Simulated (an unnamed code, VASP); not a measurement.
## Al3Cu: VASP beside the unnamed code

```xyz
4
Lattice="3.8924 0.0000 0.0000 0.0000 3.8924 0.0000 0.0000 0.0000 3.8924" Properties=species:S:1:pos:R:3 pbc="T T T"
Al    0.0000    1.9462    1.9462
Al    1.9462    0.0000    1.9462
Al    1.9462    1.9462    0.0000
Cu    0.0000    0.0000    0.0167
```

Alike in both runs: task single point; functional PBEsol; k mesh 12 × 12 × 12; occupations gaussian, width 0.15 eV; no spin polarisation.

```csv
,VASP,unnamed code
version,VASP 6.6.1,unnamed code
potentials or method,"VASP PAW PBE potentials, release 64 (Al, Cu)","scalar-relativistic, plane waves, PAW"
plane-wave cutoff (eV),520,420
valence electrons in the cell,20,28
```

```tsv
	VASP	unnamed code	unnamed code less VASP
gap on the k mesh at the Fermi level (eV)	none	none	-
pressure (GPa)	0.3	0.0	-0.27
rms of the force components (eV/Å)	0.012	0.012	-0.0003
```

VASP's potentials were made for PBE, not for PBEsol. Atom by atom the forces differ by 0.000 eV/Å (rms over components). A gap of «none» marks a metal or a gap that the smearing closes. VASP's potentials hold 20 valence electrons a cell and the unnamed code's 28, so a difference there can come from the potentials and not from the codes.

Run times:

|  | VASP | unnamed code |
| --- | --- | --- |
| wall time | not given | 6 s |
| run on | 1 core | 1 thread |
| processor | Intel Xeon Platinum 8488C (Sapphire Rapids) | AMD EPYC 9R45 (Zen 5) |
| launch command | `mpirun -np 1 vasp_std > vasp.out` | `dft run input.yaml --threads 1 --pin off --max-ram 2560MiB --backend cpu --events-out ev --progress --plain --runs-dir out` |

Each time is that of a single run on a host shared with other jobs, which can slow it. A time includes anything else that the run computed. The unnamed code was a development build.
